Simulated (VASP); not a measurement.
# Au (Fm-3m) in VASP: further runs, part 3 of 3

VASP 6.6.1. The steps go on from the part before.

### Step 6. Relaxation of cell and atoms, PBEsol, target pressure 60 GPa, at which the enthalpy is minimised

This run uses another cell than the first one, of 16.85 Å³/atom.

Contents of INCAR:

```
  PREC = Accurate
  ENCUT = 500
  EDIFF = 1E-7
  ISMEAR = -1
  SIGMA = 0.05
  LREAL = F
  LASPH = T
  NELM = 120
  ALGO = Normal
  ISIF = 3
  LWAVE = F
  LCHARG = F
  GGA = PS
  IBRION = 2
  NSW = 50
  EDIFFG = -0.02
  PSTRESS = 600.0
  GGA_COMPAT = F
  NELMIN = 4
```

Contents of KPOINTS:

```
regular mesh
0
Gamma
  9 9 9
```

Contents of POSCAR:

```
Au
1.0
    0.0000000000      2.0350000000      2.0350000000
    2.0350000000      0.0000000000      2.0350000000
    2.0350000000      2.0350000000      0.0000000000
Au
1
Direct
    0.0000000000      0.0000000000      0.0000000000
```

Potentials or basis: VASP PAW PBE potentials, release 64 (Au).

Launch:

```sh
$ cat potpaw_PBE.64/Au/POTCAR > POTCAR
$ mpirun -np 1 vasp_std > vasp.out
```

OUTCAR:

```text
PREC = Accurate
   ENCUT = 500
   EDIFF = 1E-7
   ISMEAR = -1
   LREAL = F
   LASPH = T
   NELM = 120
   ISIF = 3
   GGA = PS
   IBRION = 2
   NSW = 50
   EDIFFG = -0.02
   PSTRESS = 600.0
   NELMIN = 4

 ion  position               nearest neighbor table
   1  0.000  0.000  0.000-

  LATTYP: Found a face centered cubic cell.
 ALAT       =     4.0700000000

  Lattice vectors:

 A1 = (   0.0000000000,   2.0350000000,   2.0350000000)
 A2 = (   2.0350000000,   0.0000000000,   2.0350000000)
 A3 = (   2.0350000000,   2.0350000000,   0.0000000000)

Analysis of symmetry for initial positions (statically):
=====================================================================
 Subroutine PRICEL returns:
 Original cell was already a primitive cell.

 Routine SETGRP: Setting up the symmetry group for a
 face centered cubic supercell.

 Subroutine GETGRP returns: Found 48 space group operations
 (whereof 48 operations were pure point group operations)
 out of a pool of 48 trial point group operations.

The static configuration has the point symmetry O_h .

Analysis of symmetry for dynamics (positions and initial velocities):
=====================================================================
 Subroutine PRICEL returns:
 Original cell was already a primitive cell.

 Routine SETGRP: Setting up the symmetry group for a
 face centered cubic supercell.

 Subroutine GETGRP returns: Found 48 space group operations
 (whereof 48 operations were pure point group operations)
 out of a pool of 48 trial point group operations.

The dynamic configuration has the point symmetry O_h .

 Subroutine INISYM returns: Found 48 space group operations
 (whereof 48 operations are pure point group operations),
 and found     1 'primitive' translations

----------------------------------------------------------------------------------------

                                     Primitive cell

  volume of cell :      16.8548

[... 89 lines left out ...]
   NSW    =     50    number of steps for IOM
   IBRION =      2    ionic relax: 0-MD 1-quasi-New 2-CG
   NFREE  =      1    steps in history (QN), initial steepest desc. (CG)
   ISIF   =      3    stress and relaxation
   ISYM   =      2    0-nonsym 1-usesym 2-fastsym
   POTIM  = 0.5000    time-step for ionic-motion
   TEBEG  =    0.0;   TEEND  =   0.0 temperature during run
   PSTRESS=  600.0 pullay stress
   NELECT =      11.0000    total number of electrons
   NUPDOWN=      -1.0000    fix difference up-down
   EMIN   =  10.00;   EMAX   =-10.00  energy-range for DOS
   EFERMI =   0.00;   METHOD = LEGACY
   ISMEAR =    -1;   SIGMA  =   0.05  broadening in eV -4-tet -1-fermi 0-gaus
   EFERMI_NEDOS =   21; number of points for ismear=-14 and -15
   IALGO  =     38    algorithm
   IMIX   =      4    mixing-type and parameters
     AMIX     =   0.40;   BMIX     =  1.00
     AMIX_MAG =   1.60;   BMIX_MAG =  1.00
  volume/ion in A,a.u.               =      16.85       113.74
  Fermi-wavevector in a.u.,A,eV,Ry     =   1.420032  2.683470 27.436005  2.016489
  Thomas-Fermi vector in A             =   2.540990
   LORBIT       =      0    0 simple, 1 ext, 2 COOP (PROOUT), +10 PAW based schemes
   GGA     = PS    functional components
   LHFCALC =     F    Hartree Fock is set to
   AEXX    =    0.0000 exact exchange contribution
   IVDW    =     0    specifies the selected vdW correction
   LEPSILON=     F    determine dielectric tensor
   LRPA    =     F    only Hartree local field effects (RPA)
 conjugate gradient relaxation of ions
 non-spin polarized calculation
  energy-cutoff  :      500.00
  volume of cell :       16.85
 maximum number of plane-waves:       440
 NGX is ok and might be reduce to    24

--------------------------------------- Ionic step        1  -------------------------------------------

 number of electron      10.9999999 magnetization

 Free energy of the ion-electron system (eV)
  ---------------------------------------------------
  ext. energy  EPLUGINS =         0.00000000
  ---------------------------------------------------
  free energy    TOTEN  =        -3.94799029 eV

  energy without entropy =       -3.94748563  energy(sigma->0) =       -3.94773796

 E-fermi :   9.4112     XC(G=0): -12.9489

 val. band max:        9.0664232130   @ k =   0.4444   0.3333   0.0000
 cond. band min:       9.4648530339   @ k =   0.4444   0.4444   0.0000
 fundamental gap:      0.3984298209
 Fermi energy:         9.4112290719

 k-point     1 :       0.0000    0.0000    0.0000
  band No.  band energies     occupation
      1      -0.5745      2.00000
      2       4.7303      2.00000
      3       4.7303      2.00000
      4       4.7303      2.00000
      5       6.2891      2.00000
      6       6.2891      2.00000
      7      23.9503      0.00000
      8      28.0051      0.00000
      9      28.0051      0.00000
[... 571 lines left out ...]
--------------------------------------- Ionic step        9  -------------------------------------------

 number of electron      11.0000001 magnetization

 Free energy of the ion-electron system (eV)
  ---------------------------------------------------
  ext. energy  EPLUGINS =         0.00000000
  ---------------------------------------------------
  free energy    TOTEN  =        -3.49258957 eV

  energy without entropy =       -3.49050448  energy(sigma->0) =       -3.49154703

 E-fermi :  12.6764     XC(G=0): -14.0896

 val. band max:       12.5689027844   @ k =   0.4444   0.2222   0.0000
 cond. band min:      13.3046975374   @ k =  -0.4444   0.1111   0.0000
 fundamental gap:      0.7357947530
 Fermi energy:        12.6764442392

 k-point     1 :       0.0000    0.0000    0.0000
  band No.  band energies     occupation
      1       0.7554      2.00000
      2       7.0747      2.00000
      3       7.0747      2.00000
      4       7.0747      2.00000
      5       9.2336      2.00000
      6       9.2336      2.00000
      7      27.0032      0.00000
      8      32.1600      0.00000
      9      32.1600      0.00000
[... 308 lines left out ...]
  energy  without entropy=       -3.4905044815  energy(sigma->0) =       -3.49154703

  enthalpy is  TOTEN    =         1.7373530725 eV   P V=        5.2299426458

 reached required accuracy - stopping structural energy minimisation
```

CONTCAR:

```text
Au
   1.00000000000000
     0.0000000000000000    1.9113582151472102    1.9113582151472102
     1.9113582151472102    0.0000000000000000    1.9113582151472102
     1.9113582151472102    1.9113582151472102    0.0000000000000000
  Au
     1
Direct
     0.0000000000000000    0.0000000000000000    0.0000000000000000

  0.00000000E+00  0.00000000E+00  0.00000000E+00
```

Run time: 71 s. Hardware: 1 thread of Intel Xeon 8259CL, shared host; peak memory 0.18 GiB.

What came out:

```yaml
Free_energy: -3.4926 eV
Relaxed_volume: 13.97 Å³/atom
Relaxed_cell: a = 2.703 Å, b = 2.703 Å, c = 2.703 Å, α = 60.00°, β = 60.00°, γ = 60.00°
Space_group_after_relaxing_to_0.1_Å: Fm-3m (No. 225)
Energy_change_on_relaxing_the_run_minimises_the_enthalpy: +455.4 meV/atom
Ionic_steps: 9
Pressure_after_relaxing: 60.0 GPa
Band_gap_on_the_k_mesh: zero (an odd number of electrons rules out a gap without spin polarisation)
```

Step by step:
| step | energy change (eV) | largest force (eV/Å) | pressure (GPa) | volume (Å³) |
| --- | --- | --- | --- | --- |
| 1 | 0.0000 | 0.0000 | 1.36 | 16.85 |
| 2 | 37.9266 | 0.0000 | 2993.66 | 5.84 |
| 3 | 0.0317 | 0.0000 | 11.76 | 16.05 |
| 4 | 0.0923 | 0.0000 | 21.69 | 15.46 |
| 5 | 0.5616 | 0.0000 | 69.51 | 13.70 |
| 6 | 0.4394 | 0.0000 | 58.55 | 14.01 |
| 7 | 0.4592 | 0.0000 | 60.35 | 13.96 |
| 8 | 0.4399 | 0.0000 | 58.60 | 14.01 |
| 9 | 0.4554 | 0.0000 | 60.01 | 13.97 |

Final structure:
```cif
data_structure
_symmetry_space_group_name_H-M 'P 1'
_symmetry_Int_Tables_number 1
_cell_length_a 2.7031
_cell_length_b 2.7031
_cell_length_c 2.7031
_cell_angle_alpha 60.000
_cell_angle_beta 60.000
_cell_angle_gamma 60.000
_cell_volume 13.97
loop_
_atom_site_label
_atom_site_type_symbol
_atom_site_fract_x
_atom_site_fract_y
_atom_site_fract_z
_atom_site_occupancy
Au1 Au 0.00000 0.00000 0.00000 1
```

Levels at points of the mesh, in eV from the Fermi level:
```
           k point  band 3  band 4  band 5  band 6  band 7  band 8  band 9
(0.00, 0.00, 0.00)   -5.60   -5.60   -3.44   -3.44   14.33   19.48   19.48
```

Caveat: the cell is relaxed towards a set pressure, so the run minimises the enthalpy, not the energy; the volume moved by over 15 % at a fixed basis, so the end points are rough; the PAW data sets were made with another functional, which shifts forces and pressure a little; spin-orbit coupling is left out, which moves the levels of the heavy elements.

### Step 7. Overview

```tsv
task	cell	gap on the mesh (eV)	pressure (GPa)
single point	a = 2.887 Å, angles 60.0°, 1 atom	none	-0.3
relaxation of cell and atoms	relaxed from a = 2.878 Å, angles 60.0°, 1 atom	none	0.0
relaxation of cell and atoms	relaxed to 20 GPa from a = 2.878 Å, angles 60.0°, 1 atom	none	20.0
relaxation of cell and atoms	relaxed to 40 GPa from a = 2.878 Å, angles 60.0°, 1 atom	none	40.2
relaxation of cell and atoms	relaxed to 60 GPa from a = 2.878 Å, angles 60.0°, 1 atom	none	60.0
```

Alike in all rows: level PBEsol; potentials or basis VASP PAW PBE potentials, release 64 (Au); no spin polarisation; k mesh 9 × 9 × 9; cutoff (eV) 500; smearing fermi-dirac 0.05 eV.

Caveats: the PAW data sets were made with another functional, which shifts forces and pressure a little; spin-orbit coupling is left out, which moves the levels of the heavy elements; the cell is relaxed towards a set pressure, so the run minimises the enthalpy, not the energy (at least some runs); the volume moved by over 15 % at a fixed basis, so the end points are rough (at least some runs).

Total energies depend on the potentials used, so only differences within one code and one set of settings carry meaning.

The gap in the log of VASP goes by the Fermi energy; the results here count the filled bands.